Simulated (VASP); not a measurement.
# TiTe2 in VASP: further runs

The runs below take TiTe2 through single point, with PBEsol, LDA, PBE+D3(BJ), PBE.

All numbers are computed with VASP 6.6.1; they aren't measurements. Logs are shortened: lines on timing, memory, paths and dates and some standing lists are left out, and cuts for length are marked.

**1. The cell of the first run**

The cell holds a slab with vacuum, 3 atoms: a = 3.754 Å, b = 3.754 Å, c = 26.968 Å, α = 90.00°, β = 90.00°, γ = 120.00°.

**2. Single point, PBEsol**

INCAR

```
PREC = Accurate
ENCUT = 400
EDIFF = 1E-6
ISMEAR = 0
SIGMA = 0.05
LREAL = False
LASPH = True
NELM = 120
ALGO = Normal
ISIF = 2
LWAVE = False
LCHARG = True
LDIPOL = True
IDIPOL = 3
DIPOL = 0.5 0.5 0.500
GGA = PS
LELF = True
LVHAR = True
LVACPOTAV = True
NBANDS = 19
GGA_COMPAT = False
NELMDL = -8
```

KPOINTS

```
regular mesh
0
Gamma
  12 12 1
```

POSCAR

```
TiTe2
1.0
    3.7544240630      0.0000000000      0.0000000000
   -1.8772120310      3.2514266150      0.0000000000
    0.0000000000      0.0000000000     26.9678955750
Te Ti
2 1
Direct
    0.3333333333      0.6666666667      0.4354056423
    0.6666666667      0.3333333333      0.5645943577
    0.0000000000      0.0000000000      0.5000000000
```

Potentials or basis: VASP PAW PBE potentials, release 64 (Te, Ti_sv).

Run with:

```console
$ cat potpaw_PBE.64/Te/POTCAR potpaw_PBE.64/Ti_sv/POTCAR > POTCAR
$ mpirun -np 1 vasp_std > vasp.out
```

OUTCAR:

```text
PREC = Accurate
   ENCUT = 400
   EDIFF = 1E-6
   ISMEAR = 0
   LREAL = False
   LASPH = True
   NELM = 120
   ISIF = 2
   GGA = PS
   NELMDL = -8

 ion  position               nearest neighbor table
   1  0.333  0.667  0.435-   3 2.78   3 2.78   3 2.78
   2  0.667  0.333  0.565-   3 2.78   3 2.78   3 2.78
   3  0.000  0.000  0.500-   1 2.78   2 2.78   1 2.78   2 2.78   2 2.78   1 2.78

  LATTYP: Found a hexagonal cell.
 ALAT       =     3.7544240630
 C/A-ratio  =     7.1829647164

  Lattice vectors:

 A1 = (   3.7544240630,   0.0000000000,   0.0000000000)
 A2 = (  -1.8772120310,   3.2514266150,   0.0000000000)
 A3 = (   0.0000000000,   0.0000000000,  26.9678955750)

Analysis of symmetry for initial positions (statically):
=====================================================================
 Subroutine PRICEL returns:
 Original cell was already a primitive cell.

 Routine SETGRP: Setting up the symmetry group for a
 hexagonal supercell.

 Subroutine GETGRP returns: Found 12 space group operations
 (whereof 12 operations were pure point group operations)
 out of a pool of 24 trial point group operations.

The static configuration has the point symmetry D_3d.

Analysis of symmetry for dynamics (positions and initial velocities):
=====================================================================
 Subroutine PRICEL returns:
 Original cell was already a primitive cell.

 Routine SETGRP: Setting up the symmetry group for a
 hexagonal supercell.

 Subroutine GETGRP returns: Found 12 space group operations
 (whereof 12 operations were pure point group operations)
 out of a pool of 24 trial point group operations.

The dynamic configuration has the point symmetry D_3d.

 Subroutine INISYM returns: Found 12 space group operations
 (whereof 12 operations are pure point group operations),
 and found     1 'primitive' translations

----------------------------------------------------------------------------------------

                                     Primitive cell

  volume of cell :     329.2034

  direct lattice vectors                    reciprocal lattice vectors
     3.754424063  0.000000000  0.000000000     0.266352437  0.153778651  0.000000000
    -1.877212031  3.251426615  0.000000000     0.000000000  0.307557303  0.000000000
     0.000000000  0.000000000 26.967895575     0.000000000  0.000000000  0.037081128

  length of vectors
     3.754424063  3.754424063 26.967895575     0.307557303  0.307557303  0.037081128

  position of ions in fractional coordinates (direct lattice)
     0.333333333  0.666666667  0.435405642
     0.666666667  0.333333333  0.564594358
     0.000000000  0.000000000  0.500000000

  ion indices of the primitive-cell ions
   primitive index   ion index
                 1           1
                 2           2
                 3           3

----------------------------------------------------------------------------------------

 KPOINTS: regular mesh

Automatic generation of k-mesh.
 Grid dimensions read from file:
 generate k-points for:   12   12    1

 Generating k-lattice:

  Cartesian coordinates                     Fractional coordinates (reciprocal lattice)
     0.022196036  0.012814888  0.000000000     0.083333333  0.000000000  0.000000000
     0.000000000  0.025629775  0.000000000     0.000000000  0.083333333  0.000000000
     0.000000000  0.000000000  0.037081128     0.000000000  0.000000000  1.000000000

  Length of vectors
     0.025629775  0.025629775  0.037081128

  Shift w.r.t. Gamma in fractional coordinates (k-lattice)
     0.000000000  0.000000000  0.000000000

 Subroutine IBZKPT returns following result:
 ===========================================

 Found     19 irreducible k-points:

 Following reciprocal coordinates:
            Coordinates               Weight
  0.000000  0.000000  0.000000      1.000000
  0.083333  0.000000  0.000000      6.000000
  0.166667 -0.000000  0.000000      6.000000
  0.250000  0.000000  0.000000      6.000000
  0.333333  0.000000  0.000000      6.000000
  0.416667 -0.000000  0.000000      6.000000
[... 11 lines left out ...]
  0.333333  0.250000  0.000000     12.000000
  0.333333  0.333333  0.000000      2.000000
   k-points           NKPTS =     19   k-points in BZ     NKDIM =     19   number of bands    NBANDS=     19
   number of dos      NEDOS =    301   number of ions     NIONS =      3
   total plane-waves  NPLWV = 103680
   dimension x,y,z NGX =    24 NGY =   24 NGZ =  180
   dimension x,y,z NGXF=    48 NGYF=   48 NGZF=  360
   ions per type =               2   1
   NGX,Y,Z   is equivalent  to a cutoff of  10.63, 10.63, 11.10 a.u.
   NGXF,Y,Z  is equivalent  to a cutoff of  21.25, 21.25, 22.19 a.u.
 SYSTEM =  unknown system
   PREC   = accura    normal or accurate (medium, high low for compatibility)
   ISTART =      0    job   : 0-new  1-cont  2-samecut
   ICHARG =      2    charge: 1-file 2-atom 10-const
   ISPIN  =      1    spin polarized calculation?
   LNONCOLLINEAR =      F non collinear calculations
   LSORBIT =      F    spin-orbit coupling
   LASPH  =      T    aspherical Exc in radial PAW
   ENCUT  =  400.0 eV  29.40 Ry    5.42 a.u.   6.12  6.12 43.98*2*pi/ulx,y,z
   NELM   =    120;   NELMIN=  2; NELMDL= -8     # of ELM steps
   EDIFF  = 0.1E-05   stopping-criterion for ELM
   LREAL  =      F    real-space projection
   EDIFFG = 0.1E-04   stopping-criterion for IOM
   NSW    =      0    number of steps for IOM
   IBRION =     -1    ionic relax: 0-MD 1-quasi-New 2-CG
   NFREE  =      0    steps in history (QN), initial steepest desc. (CG)
   ISIF   =      2    stress and relaxation
   ISYM   =      2    0-nonsym 1-usesym 2-fastsym
   POTIM  = 0.5000    time-step for ionic-motion
   TEBEG  =    0.0;   TEEND  =   0.0 temperature during run
   PSTRESS=    0.0 pullay stress
   NELECT =      24.0000    total number of electrons
   NUPDOWN=      -1.0000    fix difference up-down
   EMIN   =  10.00;   EMAX   =-10.00  energy-range for DOS
   EFERMI =   0.00;   METHOD = LEGACY
   ISMEAR =     0;   SIGMA  =   0.05  broadening in eV -4-tet -1-fermi 0-gaus
   EFERMI_NEDOS =   21; number of points for ismear=-14 and -15
   IALGO  =     38    algorithm
   IMIX   =      4    mixing-type and parameters
     AMIX     =   0.40;   BMIX     =  1.00
     AMIX_MAG =   1.60;   BMIX_MAG =  1.00
  volume/ion in A,a.u.               =     109.73       740.52
  Fermi-wavevector in a.u.,A,eV,Ry     =   0.683897  1.292377  6.363644  0.467715
  Thomas-Fermi vector in A             =   1.763393
   LORBIT       =      0    0 simple, 1 ext, 2 COOP (PROOUT), +10 PAW based schemes
   GGA     = PS    functional components
   LHFCALC =     F    Hartree Fock is set to
   AEXX    =    0.0000 exact exchange contribution
   IVDW    =     0    specifies the selected vdW correction
   LEPSILON=     F    determine dielectric tensor
   LRPA    =     F    only Hartree local field effects (RPA)
 non-spin polarized calculation
 Gauss-broadening in eV      SIGMA  =   0.05
  energy-cutoff  :      400.00
  volume of cell :      329.20
 maximum number of plane-waves:      6020
   NGX = 13   NGY = 13   NGZ = 87

 dipolmoment           0.000000      0.000000      0.000000 electrons x Angstroem

 number of electron      23.9999999 magnetization

 dipolmoment           0.000000      0.000000     -0.000000 electrons x Angstroem

 Free energy of the ion-electron system (eV)
  ---------------------------------------------------
  ext. energy  EPLUGINS =         0.00000000
  ---------------------------------------------------
  free energy    TOTEN  =       -17.34948342 eV

  energy without entropy =      -17.34718118  energy(sigma->0) =      -17.34833230

 E-fermi :  -2.1372     XC(G=0):  -2.8598

 val. band max:       -2.1445812457   @ k =   0.0833   0.0000   0.0000
 cond. band min:      -2.1159541571   @ k =   0.3333   0.0000   0.0000
 fundamental gap:      0.0286270887
 Fermi energy:        -2.1371616253

 k-point     1 :       0.0000    0.0000    0.0000
  band No.  band energies     occupation
      1     -59.3650      2.00000
      2     -35.7175      2.00000
      3     -35.7175      2.00000
      4     -35.6880      2.00000
      5     -14.1091      2.00000
      6     -13.2893      2.00000
[... 11 lines left out ...]
     18       2.1619      0.00000
     19       2.5285      0.00000

 k-point     2 :       0.0833    0.0000    0.0000
  band No.  band energies     occupation
      1     -59.3647      2.00000
      2     -35.7205      2.00000
      3     -35.7182      2.00000
      4     -35.6873      2.00000
      5     -14.0326      2.00000
      6     -13.2389      2.00000
[... 11 lines left out ...]
     18       2.3102      0.00000
     19       2.6271      0.00000

 k-point     3 :       0.1667   -0.0000    0.0000
  band No.  band energies     occupation
      1     -59.3642      2.00000
      2     -35.7285      2.00000
      3     -35.7201      2.00000
      4     -35.6855      2.00000
      5     -13.8109      2.00000
      6     -13.0951      2.00000
[... 11 lines left out ...]
     18       2.6354      0.00000
     19       2.9094      0.00000

 k-point     4 :       0.2500    0.0000    0.0000
  band No.  band energies     occupation
      1     -59.3634      2.00000
      2     -35.7395      2.00000
      3     -35.7226      2.00000
      4     -35.6830      2.00000
      5     -13.4698      2.00000
      6     -12.8824      2.00000
[... 297 lines left out ...]
     18       3.3802      0.00000
     19       3.4495      0.00000

 k-point    18 :       0.3333    0.2500    0.0000
  band No.  band energies     occupation
      1     -59.3616      2.00000
      2     -35.7534      2.00000
      3     -35.7407      2.00000
      4     -35.6770      2.00000
      5     -12.3673      2.00000
      6     -12.3103      2.00000
[... 11 lines left out ...]
     18       3.0491      0.00000
     19       3.7190      0.00000

 k-point    19 :       0.3333    0.3333    0.0000
  band No.  band energies     occupation
      1     -59.3615      2.00000
      2     -35.7479      2.00000
      3     -35.7479      2.00000
      4     -35.6767      2.00000
      5     -12.2826      2.00000
      6     -12.2826      2.00000
[... 11 lines left out ...]
     18       2.9537      0.00000
     19       4.0932      0.00000

------------------------ aborting loop because EDIFF is reached ----------------------------------------

  FORCE on cell =-STRESS in cart. coord.  units (eV):
  Direction    XX          YY          ZZ          XY          YZ          ZX
  --------------------------------------------------------------------------------------
  -------------------------------------------------------------------------------------
  Total       -1.5557767     -1.5557767     -1.0264423     -0.0000000      0.0000000      0.0000000
  in kB       -7.5717017     -7.5717017     -4.9955207     -0.0000000      0.0000000      0.0000000
  external PRESSURE =      -6.7129747 kB  Pullay stress =       0.0000000 kB

 VOLUME and BASIS-vectors are now :
 -----------------------------------------------------------------------------
  energy-cutoff  :      400.00
  volume of cell :      329.20
      direct lattice vectors                 reciprocal lattice vectors
     3.754424063  0.000000000  0.000000000     0.266352437  0.153778651  0.000000000
    -1.877212031  3.251426615  0.000000000     0.000000000  0.307557303  0.000000000
     0.000000000  0.000000000 26.967895575     0.000000000  0.000000000  0.037081128

 POSITION                                       TOTAL-FORCE (eV/Angst)
 -----------------------------------------------------------------------------------
      0.00000      2.16762     11.74197         0.000000      0.000000      0.274531
      1.87721      1.08381     15.22592        -0.000000     -0.000000     -0.274531
      0.00000      0.00000     13.48395        -0.000000      0.000000      0.000000
 -----------------------------------------------------------------------------------
    total drift:                               -0.000000      0.000000     -0.000000

  FREE ENERGIE OF THE ION-ELECTRON SYSTEM (eV)
  ---------------------------------------------------
  free  energy   TOTEN  =       -17.3494834171 eV

  energy  without entropy=      -17.3471811795  energy(sigma->0) =      -17.34833230

 vacuum level on the upper side and lower side of the slab         2.818         2.818
```

Wall time 1.8 min (1 thread of Intel Xeon 8481C, shared host); peak memory 0.33 GiB.

What came out:

- Free energy: -17.3495 eV
- Largest force: 0.275 eV/Å
- Band gap on the k mesh: zero (bands 12 and 13 overlap by 0.56 eV)

Forces in eV/Å, atoms in the order of the input:
```
Te   0.000  0.000  0.275
Te   0.000  0.000 -0.275
Ti   0.000  0.000  0.000
```

Caveat: the PAW data sets were made with another functional, which shifts forces and pressure a little; spin-orbit coupling is left out, which moves the levels of the heavy elements.

**3. Single point, LDA**

This run uses another cell than the first one.

INCAR

```
PREC = Accurate ; ENCUT = 400
EDIFF = 1E-6 ; ISMEAR = 0
SIGMA = 0.05 ; LREAL = False
LASPH = True ; NELM = 120
ALGO = Normal ; ISIF = 2
LWAVE = False ; LCHARG = True
LDIPOL = True ; IDIPOL = 3
DIPOL = 0.5 0.5 0.500 ; LELF = True
LVHAR = True ; LVACPOTAV = True
NBANDS = 19 ; GGA_COMPAT = False
NELMDL = -8
```

KPOINTS is that of step 2.

POSCAR

```
TiTe2
1.0
    3.6254946450      0.0000000000      0.0000000000
   -1.8127473220      3.1397704640      0.0000000000
    0.0000000000      0.0000000000     26.9478294480
Te Ti
2 1
Direct
    0.3333333333      0.6666666667      0.4355437006
    0.6666666667      0.3333333333      0.5644562994
    0.0000000000      0.0000000000      0.5000000000
```

Potentials or basis: VASP PAW LDA potentials, release 64 (Te, Ti_sv).

Run with:

```console
$ cat potpaw_LDA.64/Te/POTCAR potpaw_LDA.64/Ti_sv/POTCAR > POTCAR
$ mpirun -np 1 vasp_std > vasp.out
```

It took 96 s on 1 thread of Intel Xeon 8481C, shared host; peak memory 0.28 GiB.

It converged, with:

```yaml
Free_energy: -18.0804 eV
Largest_force: 0.038 eV/Å
Band_gap_on_the_k_mesh: zero (bands 12 and 13 overlap by 0.73 eV)
```

Forces in eV/Å, atoms in the order of the input:
```
Te   0.000  0.000 -0.038
Te   0.000  0.000  0.038
Ti   0.000  0.000  0.000
```

Levels at points of the mesh, in eV from the Fermi level:
```csv
k point,band 9,band 10,band 11,band 12,band 13,band 14,band 15,band 16
"(0.00, 0.00, 0.00)",-1.34,-1.34,0.43,0.53,0.53,1.56,1.56,3.83
"(0.50, 0.00, 0.00)",-2.41,-1.78,-1.71,-0.44,-0.20,1.44,1.77,3.25
```

Caveat: spin-orbit coupling is left out, which moves the levels of the heavy elements.

**4. Single point, PBE+D3(BJ)**

INCAR

```
PREC = Accurate
ENCUT = 400
EDIFF = 1E-6
ISMEAR = 0
SIGMA = 0.05
LREAL = F
LASPH = T
NELM = 120
ALGO = Normal
ISIF = 2
LWAVE = F
LCHARG = T
LDIPOL = T
IDIPOL = 3
DIPOL = 0.5 0.5 0.500
GGA = PE
IVDW = 12
LELF = T
LVHAR = T
LVACPOTAV = T
NBANDS = 19
GGA_COMPAT = F
NELMDL = -8
```

KPOINTS

```
Automatic mesh
0
Gamma
  12 12 1
```

POSCAR

```
TiTe2
1.0
    3.7544240630      0.0000000000      0.0000000000
   -1.8772120310      3.2514266150      0.0000000000
    0.0000000000      0.0000000000     26.9678955750
Te Ti
2 1
Direct
    0.3333333333      0.6666666667      0.4354056423
    0.6666666667      0.3333333333      0.5645943577
    0.0000000000      0.0000000000      0.5000000000
```

Potentials or basis: VASP PAW PBE potentials, release 64 (Te, Ti_sv).

Run with:

```console
$ cat potpaw_PBE.64/Te/POTCAR potpaw_PBE.64/Ti_sv/POTCAR > POTCAR
$ mpirun -np 1 vasp_std > vasp.out
```

Wall time 2.5 min (1 thread of Intel Xeon 8481C, shared host); peak memory 0.34 GiB.

Results (log left out):

```
Free energy                : -17.2261 eV
Largest force              : 0.103 eV/Å
Band gap on the k mesh     : zero (bands 12 and 13 overlap by 0.55 eV)
Dispersion energy per atom : -0.347 eV
```

Forces on the atoms (eV/Å):
```
Te   0.000  0.000  0.103
Te   0.000  0.000 -0.103
Ti   0.000  0.000  0.000
```

Levels at points of the mesh, in eV from the Fermi level:
| k point | band 9 | band 10 | band 11 | band 12 | band 13 | band 14 | band 15 | band 16 |
| --- | --- | --- | --- | --- | --- | --- | --- | --- |
| (0.00, 0.00, 0.00) | -1.44 | -1.40 | 0.45 | 0.45 | 0.53 | 1.17 | 1.17 | 3.39 |
| (0.50, 0.00, 0.00) | -2.26 | -1.73 | -1.72 | -0.62 | -0.10 | 1.21 | 1.54 | 3.00 |

Caveat: spin-orbit coupling is left out, which moves the levels of the heavy elements.

**5. Single point, PBE**

This run uses another cell than the first one.

INCAR

```
PREC = Accurate ; ENCUT = 400
EDIFF = 1E-6 ; ISMEAR = 0
SIGMA = 0.05 ; LREAL = F
LASPH = T ; NELM = 120
ALGO = Normal ; ISIF = 2
LWAVE = F ; LCHARG = F
LDIPOL = T ; IDIPOL = 3
DIPOL = 0.5 0.5 0.500 ; GGA = PE
NBANDS = 19 ; GGA_COMPAT = F
NELMDL = -8
```

KPOINTS is that of step 4.

POSCAR

```
TiTe2
1.0
    3.7544240630      0.0000000000      0.0000000000
   -1.8772120310      3.2514266150      0.0000000000
    0.0000000000      0.0000000000     19.4839477880
Te Ti
2 1
Direct
    0.3333333333      0.6666666667      0.4105944076
    0.6666666667      0.3333333333      0.5894055924
    0.0000000000      0.0000000000      0.5000000000
```

Run with:

```console
$ cat potpaw_PBE.64/Te/POTCAR potpaw_PBE.64/Ti_sv/POTCAR > POTCAR
$ mpirun -np 1 vasp_std > vasp.out
```

Run time: 63 s. Hardware: 1 thread of Intel Xeon 8481C, shared host; peak memory 0.27 GiB.

It converged, with:

```
Free energy            : -16.1853 eV
Largest force          : 0.012 eV/Å
Band gap on the k mesh : zero (bands 12 and 13 overlap by 0.55 eV)
```

Forces on the atoms (eV/Å):
```
Te   0.000  0.000 -0.012
Te   0.000  0.000  0.012
Ti   0.000  0.000  0.000
```

Levels at points of the mesh, in eV from the Fermi level:
```tsv
k point	band 8	band 9	band 10	band 11	band 12	band 13	band 14	band 15	band 16	band 17
(0.00, 0.00, 0.00)	-1.44	-1.44	-1.40	0.45	0.45	0.53	1.17	1.17	3.39	3.39
(0.50, 0.00, 0.00)	-3.95	-2.26	-1.73	-1.72	-0.62	-0.10	1.21	1.54	3.00	3.04
```

Caveat: spin-orbit coupling is left out, which moves the levels of the heavy elements.

**6. The runs side by side**

| level | potentials or basis | cell | gap on the mesh (eV) | largest force (eV/Å) |
| --- | --- | --- | --- | --- |
| PBEsol | VASP PAW PBE potentials, release 64 (Te, Ti_sv) | a = 3.754, b = 3.754, c = 26.968 Å, angles 90.0, 90.0, 120.0°, 3 atoms, atomic positions A | none | 0.27 |
| LDA | VASP PAW LDA potentials, release 64 (Te, Ti_sv) | a = 3.625, b = 3.625, c = 26.948 Å, angles 90.0, 90.0, 120.0°, 3 atoms, atomic positions B | none | 0.04 |
| PBE+D3(BJ) | VASP PAW PBE potentials, release 64 (Te, Ti_sv) | a = 3.754, b = 3.754, c = 26.968 Å, angles 90.0, 90.0, 120.0°, 3 atoms, atomic positions A | none | 0.10 |
| PBE | VASP PAW PBE potentials, release 64 (Te, Ti_sv) | a = 3.754, b = 3.754, c = 19.484 Å, angles 90.0, 90.0, 120.0°, 3 atoms, atomic positions A | none | 0.01 |

Alike in all rows: task single point; no spin polarisation; k mesh 12 × 12 × 1; cutoff (eV) 400; smearing gaussian 0.05 eV.

Caveats: spin-orbit coupling is left out, which moves the levels of the heavy elements; the PAW data sets were made with another functional, which shifts forces and pressure a little (at least some runs).

Absolute energies hang on the potentials; compare differences alone.

The gap in the log of VASP goes by the Fermi energy; the results here count the filled bands.